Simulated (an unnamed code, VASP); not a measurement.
# Ag2ClF: VASP beside the unnamed code

INCAR

```
PREC = Accurate ; ENCUT = 520
EDIFF = 1E-7 ; ISMEAR = -1
SIGMA = 0.02 ; LREAL = F
LASPH = T ; NELM = 100
ALGO = Normal ; ISIF = 2
LWAVE = F ; LCHARG = T
GGA = PE ; LELF = T
LVHAR = T ; NBANDS = 26
```

The input KPOINTS:

```
Automatic mesh
0
Gamma
  6 6 6
```

Contents of POSCAR:

```
Ag2ClF
1.0
    1.9146977138      1.1054512405      5.6487542134
   -1.9146977138      1.1054512405      5.6487542134
    0.0000000000     -2.2109024810      5.6487542134
F Cl Ag
1 1 2
Direct
    1.0000000000      0.0000000000      0.0000000000
    0.5000000000      0.5000000000      0.5000000000
    0.2619753844      0.2619753844      0.2619753844
    0.7380246156      0.7380246156      0.7380246156
```

Input for the unnamed code:

```yaml
crystal:
  lattice:
    - [1.9146977138, 1.1054512405, 5.6487542134]
    - [-1.9146977138, 1.1054512405, 5.6487542134]
    - [0.0, -2.210902481, 5.6487542134]
  atoms:
    - { symbol: F, position: [1.0, 0.0, 0.0] }
    - { symbol: Cl, position: [0.5, 0.5, 0.5] }
    - { symbol: Ag, position: [0.2619753844, 0.2619753844, 0.2619753844] }
    - { symbol: Ag, position: [0.7380246156, 0.7380246156, 0.7380246156] }
kpoints:
  mp_grid: { grid: [6, 6, 6] }
hamiltonian:
  xc: pbe
scf:
  occupations: { method: fermi_dirac, width: 0.02 }
  n_extra_bands: 5
output:
  forces: true
  stress: true
  eigenvalues: true
```

Alike in both runs: task single point; functional PBE; k mesh 6 × 6 × 6; occupations fermi-dirac, width 0.02 eV; no spin polarisation.

```csv
,VASP,unnamed code
version,VASP 6.6.1,unnamed code
potentials or method,"VASP PAW PBE potentials, release 64 (F, Cl, Ag)","plane waves, PAW"
plane-wave cutoff (eV),520,420
valence electrons in the cell,36,52
```

The unnamed code gave:

- pressure (GPa): 1.7
- traceless stress, the component that is largest in VASP (GPa): -0.24
- rms of the force components (eV/Å): 0.006

Q: What did VASP give for the same quantities?

A: Pressure (GPa): 1.4; traceless stress, the component that is largest in VASP (GPa): -0.23; rms of the force components (eV/Å): 0.006.

Atom by atom the forces differ by 0.001 eV/Å (rms over components). VASP's potentials hold 36 valence electrons a cell and the unnamed code's 52, so a difference there can come from the potentials and not from the codes.

Cost of the runs:

|  | VASP | unnamed code |
| --- | --- | --- |
| wall time | not given | 1.4 s |
| run on | 1 core | 2 threads |
| processor | Intel Xeon 6975P-C (Granite Rapids) | Arm Neoverse V2 |
| launch command | `mpirun -np 1 vasp_std > vasp.out` | `dft run input.yaml --threads 2 --pin off --max-ram 2764MiB --backend cpu --events-out ev --progress --plain --runs-dir out` |

Each time is that of a single run on a host shared with other jobs, which can slow it. A run may also have computed things that aren't shown. The unnamed code was a development build.
